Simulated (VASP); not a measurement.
# TiO2 (I4_1/amd) in VASP: single point with PBE+U

Aim: the single point of TiO2 with PBE+U.

Everything below comes from runs of VASP 6.6.1. Logs are shortened: lines on timing, memory, paths and dates and some standing lists are left out, and cuts for length are marked.

## 1. The cell of the first run

Symmetry: I4_1/amd, No. 141, tetragonal system. The conventional cell has a = 3.817 Å, b = 3.817 Å, c = 9.780 Å, α = 90.00°, β = 90.00°, γ = 90.00°. Within 2.6 Å of Ti (site symmetry -4m2) lie 6 O at 1.96 to 2.01 Å. O (site symmetry 2mm) has 3 Ti at 1.96 to 2.01 Å and 2 O at 2.47 Å within 2.6 Å.

## 2. Single point, PBE+U

The input, INCAR:

```
  PREC = Accurate
  ENCUT = 520
  EDIFF = 1E-7
  ISMEAR = 0
  SIGMA = 0.05
  LREAL = F
  LASPH = T
  NELM = 150
  ALGO = Normal
  ISIF = 2
  LWAVE = F
  LCHARG = F
  LMAXMIX = 4
  LDAU = T
  LDAUTYPE = 2
  LDAUL = 2 -1
  LDAUU = 4 0
  LDAUJ = 0 0
  LDAUPRINT = 1
  GGA = PE
  NBANDS = 33
```

The input, KPOINTS:

```
Automatic mesh
0
Gamma
  8 8 8
```

The input, POSCAR:

```
TiO2
1.0
   -1.9086496194      1.9086496194      4.8899050332
    1.9086496194     -1.9086496194      4.8899050332
    1.9086496194      1.9086496194     -4.8899050332
Ti O
2 4
Direct
    0.0000000000      0.0000000000      0.0000000000
    0.7500000000      0.2500000000      0.5000000000
    0.2052277854      0.2052277854      0.0000000000
    0.9552277854      0.4552277854      0.5000000000
    0.5447722146      0.0447722146      0.5000000000
    0.7947722146      0.7947722146      0.0000000000
```

Potentials or basis: VASP PAW PBE potentials, release 64 (Ti_sv, O).

Launch:

```bash
$ cat potpaw_PBE.64/Ti_sv/POTCAR potpaw_PBE.64/O/POTCAR > POTCAR
$ mpirun -np 1 vasp_std > vasp.out
```

OUTCAR:

```text
PREC = Accurate
   ENCUT = 520
   EDIFF = 1E-7
   ISMEAR = 0
   LREAL = F
   LASPH = T
   NELM = 150
   ISIF = 2
   GGA = PE

 ion  position               nearest neighbor table
   1  0.000  0.000  0.000-   4 1.96   5 1.96   5 1.96   4 1.96   3 2.01   6 2.01
   2  0.750  0.250  0.500-   3 1.96   6 1.96   6 1.96   3 1.96   4 2.01   5 2.01
   3  0.205  0.205  0.000-   2 1.96   2 1.96   1 2.01
   4  0.955  0.455  0.500-   1 1.96   1 1.96   2 2.01
   5  0.545  0.045  0.500-   1 1.96   1 1.96   2 2.01
   6  0.795  0.795  0.000-   2 1.96   2 1.96   1 2.01

  LATTYP: Found a body centered tetragonal cell.
 ALAT       =     3.8172992388
 C/A-ratio  =     2.5619710310

  Lattice vectors:

 A1 = (  -1.9086496194,   1.9086496194,   4.8899050332)
 A2 = (   1.9086496194,  -1.9086496194,   4.8899050332)
 A3 = (   1.9086496194,   1.9086496194,  -4.8899050332)

Analysis of symmetry for initial positions (statically):
=====================================================================
 Subroutine PRICEL returns:
 Original cell was already a primitive cell.

 Routine SETGRP: Setting up the symmetry group for a
 body centered tetragonal supercell.

 Subroutine GETGRP returns: Found 16 space group operations
 (whereof  8 operations were pure point group operations)
 out of a pool of 16 trial point group operations.

The static configuration has the point symmetry D_2d.
 The point group associated with its full space group is D_4h.

Analysis of symmetry for dynamics (positions and initial velocities):
=====================================================================
 Subroutine PRICEL returns:
 Original cell was already a primitive cell.

 Routine SETGRP: Setting up the symmetry group for a
 body centered tetragonal supercell.

 Subroutine GETGRP returns: Found 16 space group operations
 (whereof  8 operations were pure point group operations)
 out of a pool of 16 trial point group operations.

The dynamic configuration has the point symmetry D_2d.
 The point group associated with its full space group is D_4h.

 Subroutine INISYM returns: Found 16 space group operations
 (whereof  8 operations are pure point group operations),
 and found     1 'primitive' translations

----------------------------------------------------------------------------------------

                                     Primitive cell

  volume of cell :      71.2546

  direct lattice vectors                    reciprocal lattice vectors
    -1.908649619  1.908649619  4.889905033     0.000000000  0.261965316  0.102251475
     1.908649619 -1.908649619  4.889905033     0.261965316  0.000000000  0.102251475
     1.908649619  1.908649619 -4.889905033     0.261965316  0.261965316  0.000000000

  length of vectors
     5.585432658  5.585432658  5.585432658     0.281213781  0.281213781  0.370474902

  position of ions in fractional coordinates (direct lattice)
     0.000000000  0.000000000  0.000000000
     0.750000000  0.250000000  0.500000000
     0.205227785  0.205227785  0.000000000
     0.955227785  0.455227785  0.500000000
     0.544772215  0.044772215  0.500000000
     0.794772215  0.794772215  0.000000000

  ion indices of the primitive-cell ions
   primitive index   ion index
                 1           1
                 2           2
                 3           3
                 4           4
                 5           5
                 6           6

----------------------------------------------------------------------------------------

 KPOINTS: Automatic mesh

Automatic generation of k-mesh.
 Grid dimensions read from file:
 generate k-points for:    8    8    8

 Generating k-lattice:

  Cartesian coordinates                     Fractional coordinates (reciprocal lattice)
     0.000000000  0.032745664  0.012781434     0.125000000  0.000000000 -0.000000000
     0.032745664  0.000000000  0.012781434     0.000000000  0.125000000 -0.000000000
     0.032745664  0.032745664  0.000000000     0.000000000  0.000000000  0.125000000

  Length of vectors
     0.035151723  0.035151723  0.046309363

  Shift w.r.t. Gamma in fractional coordinates (k-lattice)
     0.000000000  0.000000000  0.000000000

[... 52 lines left out ...]
   EDIFFG = 0.1E-05   stopping-criterion for IOM
   NSW    =      0    number of steps for IOM
   IBRION =     -1    ionic relax: 0-MD 1-quasi-New 2-CG
   NFREE  =      0    steps in history (QN), initial steepest desc. (CG)
   ISIF   =      2    stress and relaxation
   ISYM   =      2    0-nonsym 1-usesym 2-fastsym
   POTIM  = 0.5000    time-step for ionic-motion
   TEBEG  =    0.0;   TEEND  =   0.0 temperature during run
   PSTRESS=    0.0 pullay stress
   NELECT =      48.0000    total number of electrons
   NUPDOWN=      -1.0000    fix difference up-down
   EMIN   =  10.00;   EMAX   =-10.00  energy-range for DOS
   EFERMI =   0.00;   METHOD = LEGACY
   ISMEAR =     0;   SIGMA  =   0.05  broadening in eV -4-tet -1-fermi 0-gaus
   EFERMI_NEDOS =   21; number of points for ismear=-14 and -15
   IALGO  =     38    algorithm
   IMIX   =      4    mixing-type and parameters
     AMIX     =   0.40;   BMIX     =  1.00
     AMIX_MAG =   1.60;   BMIX_MAG =  1.00
  volume/ion in A,a.u.               =      11.88        80.14
  Fermi-wavevector in a.u.,A,eV,Ry     =   1.435107  2.711959 28.021637  2.059532
  Thomas-Fermi vector in A             =   2.554442
   LORBIT       =      0    0 simple, 1 ext, 2 COOP (PROOUT), +10 PAW based schemes
 LDA+U is selected, type is set to LDAUTYPE =  2
   angular momentum for each species LDAUL =     2   -1
   U (eV)           for each species LDAUU =   4.0  0.0
   J (eV)           for each species LDAUJ =   0.0  0.0
   GGA     = PE    functional components
   LHFCALC =     F    Hartree Fock is set to
   AEXX    =    0.0000 exact exchange contribution
   IVDW    =     0    specifies the selected vdW correction
   LEPSILON=     F    determine dielectric tensor
   LRPA    =     F    only Hartree local field effects (RPA)
 non-spin polarized calculation
 Gauss-broadening in eV      SIGMA  =   0.05
  energy-cutoff  :      520.00
  volume of cell :       71.25
 maximum number of plane-waves:      1934
 NGX is ok and might be reduce to    42

atom =   1  type =  1  l = 2

 onsite density matrix

spin component  1

  0.1038 -0.0000  0.0000  0.0000  0.0000
 -0.0000  0.1000  0.0000  0.0000 -0.0000
  0.0000  0.0000  0.2444  0.0000  0.0000
  0.0000  0.0000  0.0000  0.1000  0.0000
  0.0000 -0.0000  0.0000  0.0000  0.2455

spin component  2

  0.1038 -0.0000  0.0000  0.0000  0.0000
 -0.0000  0.1000  0.0000  0.0000 -0.0000
  0.0000  0.0000  0.2444  0.0000  0.0000
  0.0000  0.0000  0.0000  0.1000  0.0000
  0.0000 -0.0000  0.0000  0.0000  0.2455

 occupancies and eigenvectors

  o =  0.1000  v =  0.0000 -0.3518  0.0000  0.9361 -0.0000  0.0000  0.0000  0.0000  0.0000  0.0000      0.0000  0.0000  0.0000  0.0000  0.0000  0.0000  0.0000  0.0000  0.0000  0.0000
  o =  0.1000  v =  0.0000  0.0000  0.0000  0.0000  0.0000  0.0000 -0.3518  0.0000  0.9361 -0.0000      0.0000  0.0000  0.0000  0.0000  0.0000  0.0000  0.0000  0.0000  0.0000  0.0000
  o =  0.1000  v =  0.0000  0.0000  0.0000  0.0000  0.0000  0.0000 -0.9361  0.0000 -0.3518  0.0000      0.0000  0.0000  0.0000  0.0000  0.0000  0.0000  0.0000  0.0000  0.0000  0.0000
  o =  0.1000  v =  0.0000 -0.9361  0.0000 -0.3518  0.0000  0.0000  0.0000  0.0000  0.0000  0.0000      0.0000  0.0000  0.0000  0.0000  0.0000  0.0000  0.0000  0.0000  0.0000  0.0000
  o =  0.1038  v =  0.0000  0.0000  0.0000  0.0000  0.0000  1.0000  0.0000  0.0000  0.0000  0.0000      0.0000  0.0000  0.0000  0.0000  0.0000  0.0000  0.0000  0.0000  0.0000  0.0000
  o =  0.1038  v =  1.0000  0.0000  0.0000  0.0000  0.0000  0.0000  0.0000  0.0000  0.0000  0.0000      0.0000  0.0000  0.0000  0.0000  0.0000  0.0000  0.0000  0.0000  0.0000  0.0000
  o =  0.2444  v =  0.0000 -0.0000 -1.0000  0.0000 -0.0000  0.0000  0.0000  0.0000  0.0000  0.0000      0.0000  0.0000  0.0000  0.0000  0.0000  0.0000  0.0000  0.0000  0.0000  0.0000
  o =  0.2444  v =  0.0000  0.0000  0.0000  0.0000  0.0000  0.0000 -0.0000 -1.0000  0.0000 -0.0000      0.0000  0.0000  0.0000  0.0000  0.0000  0.0000  0.0000  0.0000  0.0000  0.0000
  o =  0.2455  v =  0.0000  0.0000  0.0000  0.0000  0.0000  0.0000 -0.0000 -0.0000 -0.0000 -1.0000      0.0000  0.0000  0.0000  0.0000  0.0000  0.0000  0.0000  0.0000  0.0000  0.0000
  o =  0.2455  v =  0.0000 -0.0000 -0.0000 -0.0000 -1.0000  0.0000  0.0000  0.0000  0.0000  0.0000      0.0000  0.0000  0.0000  0.0000  0.0000  0.0000  0.0000  0.0000  0.0000  0.0000

atom =   2  type =  1  l = 2

 onsite density matrix

spin component  1

  0.1038  0.0000  0.0000  0.0000  0.0000
  0.0000  0.1000  0.0000  0.0000 -0.0000
  0.0000  0.0000  0.2444  0.0000  0.0000
  0.0000  0.0000  0.0000  0.1000  0.0000
  0.0000 -0.0000  0.0000  0.0000  0.2455

spin component  2

  0.1038  0.0000  0.0000  0.0000  0.0000
  0.0000  0.1000  0.0000  0.0000 -0.0000
  0.0000  0.0000  0.2444  0.0000  0.0000
  0.0000  0.0000  0.0000  0.1000  0.0000
  0.0000 -0.0000  0.0000  0.0000  0.2455

 occupancies and eigenvectors

  o =  0.1000  v =  0.0000  0.5297 -0.0000 -0.8482  0.0000  0.0000  0.0000  0.0000  0.0000  0.0000      0.0000  0.0000  0.0000  0.0000  0.0000  0.0000  0.0000  0.0000  0.0000  0.0000
  o =  0.1000  v =  0.0000  0.0000  0.0000  0.0000  0.0000  0.0000  0.5297 -0.0000 -0.8482  0.0000      0.0000  0.0000  0.0000  0.0000  0.0000  0.0000  0.0000  0.0000  0.0000  0.0000
  o =  0.1000  v =  0.0000  0.8482 -0.0000  0.5297 -0.0000  0.0000  0.0000  0.0000  0.0000  0.0000      0.0000  0.0000  0.0000  0.0000  0.0000  0.0000  0.0000  0.0000  0.0000  0.0000
  o =  0.1000  v =  0.0000  0.0000  0.0000  0.0000  0.0000  0.0000  0.8482 -0.0000  0.5297 -0.0000      0.0000  0.0000  0.0000  0.0000  0.0000  0.0000  0.0000  0.0000  0.0000  0.0000
  o =  0.1038  v =  0.0000  0.0000  0.0000  0.0000  0.0000  1.0000  0.0000  0.0000  0.0000  0.0000      0.0000  0.0000  0.0000  0.0000  0.0000  0.0000  0.0000  0.0000  0.0000  0.0000
  o =  0.1038  v =  1.0000  0.0000  0.0000  0.0000  0.0000  0.0000  0.0000  0.0000  0.0000  0.0000      0.0000  0.0000  0.0000  0.0000  0.0000  0.0000  0.0000  0.0000  0.0000  0.0000
  o =  0.2444  v =  0.0000  0.0000  1.0000  0.0000  0.0000  0.0000  0.0000  0.0000  0.0000  0.0000      0.0000  0.0000  0.0000  0.0000  0.0000  0.0000  0.0000  0.0000  0.0000  0.0000
  o =  0.2444  v =  0.0000  0.0000  0.0000  0.0000  0.0000  0.0000  0.0000  1.0000  0.0000  0.0000      0.0000  0.0000  0.0000  0.0000  0.0000  0.0000  0.0000  0.0000  0.0000  0.0000
  o =  0.2455  v =  0.0000  0.0000  0.0000  0.0000  0.0000  0.0000 -0.0000  0.0000 -0.0000 -1.0000      0.0000  0.0000  0.0000  0.0000  0.0000  0.0000  0.0000  0.0000  0.0000  0.0000
  o =  0.2455  v =  0.0000 -0.0000  0.0000 -0.0000 -1.0000  0.0000  0.0000  0.0000  0.0000  0.0000      0.0000  0.0000  0.0000  0.0000  0.0000  0.0000  0.0000  0.0000  0.0000  0.0000

 number of electron      47.9999993 magnetization

 Free energy of the ion-electron system (eV)
  ---------------------------------------------------
  ext. energy  EPLUGINS =         0.00000000
  ---------------------------------------------------
  free energy    TOTEN  =       -48.50050652 eV

  energy without entropy =      -48.50050652  energy(sigma->0) =      -48.50050652

 E-fermi :   3.4373     XC(G=0): -10.5138

 val. band max:        3.1963809224   @ k =  -0.3750   0.3750   0.0000
 cond. band min:       5.8826110056   @ k =   0.0000   0.0000   0.0000
 fundamental gap:      2.6862300831
 Fermi energy:         3.4372630364

 k-point     1 :       0.0000    0.0000    0.0000
  band No.  band energies     occupation
      1     -54.2959      2.00000
      2     -54.2515      2.00000
      3     -30.6458      2.00000
      4     -30.4492      2.00000
      5     -30.4492      2.00000
      6     -30.3953      2.00000
[... 853 lines left out ...]
     32       9.5455      0.00000
     33      10.0578      0.00000

 [... further k-points ...]
[... 5 lines left out ...]
  --------------------------------------------------------------------------------------
  -------------------------------------------------------------------------------------
  Total        2.0095371      2.0095371      1.5832534      0.0000000      0.0000000      0.0000000
  in kB       45.1849477     45.1849477     35.5998501      0.0000000      0.0000000      0.0000000
  external PRESSURE =      41.9899152 kB  Pullay stress =       0.0000000 kB

 VOLUME and BASIS-vectors are now :
 -----------------------------------------------------------------------------
  energy-cutoff  :      520.00
  volume of cell :       71.25
      direct lattice vectors                 reciprocal lattice vectors
    -1.908649619  1.908649619  4.889905033     0.000000000  0.261965316  0.102251475
     1.908649619 -1.908649619  4.889905033     0.261965316  0.000000000  0.102251475
     1.908649619  1.908649619 -4.889905033     0.261965316  0.261965316  0.000000000

 POSITION                                       TOTAL-FORCE (eV/Angst)
 -----------------------------------------------------------------------------------
      0.00000      0.00000      0.00000         0.000000      0.000000      0.000000
      0.00000      1.90865      2.44495         0.000000      0.000000      0.000000
      0.00000      0.00000      2.00709         0.000000      0.000000      0.151687
      0.00000      1.90865      4.45204        -0.000000     -0.000000      0.151687
     -0.00000      1.90865      0.43786         0.000000      0.000000     -0.151687
      0.00000      0.00000      7.77272        -0.000000     -0.000000     -0.151687
 -----------------------------------------------------------------------------------
    total drift:                               -0.000000     -0.000000     -0.000000

  FREE ENERGIE OF THE ION-ELECTRON SYSTEM (eV)
  ---------------------------------------------------
  free  energy   TOTEN  =       -48.5005065158 eV

  energy  without entropy=      -48.5005065158  energy(sigma->0) =      -48.50050652
```

Run time: 3.7 min. Hardware: 1 thread of Intel Xeon Platinum 8488C (Sapphire Rapids), shared host; peak memory 0.31 GiB.

What came out:

```
Free energy            : -48.5005 eV
Pressure               : 4.2 GPa
Largest force          : 0.152 eV/Å
Band gap on the k mesh : 2.69 eV (least direct gap 2.96 eV)
```

Forces on the atoms (eV/Å):
```
Ti   0.000  0.000  0.000
Ti   0.000  0.000  0.000
O    0.000  0.000  0.152
O    0.000  0.000  0.152
O    0.000  0.000 -0.152
O    0.000  0.000 -0.152
```

Eigenvalues of the final occupation matrices:
```csv
site,spin,trace,eigenvalues
site 1 d,1,0.79,0.10 0.10 0.10 0.24 0.25
site 1 d,2,0.79,0.10 0.10 0.10 0.24 0.25
site 2 d,1,0.79,0.10 0.10 0.10 0.24 0.25
site 2 d,2,0.79,0.10 0.10 0.10 0.24 0.25
```

Caveat: the cell stands under pressure.
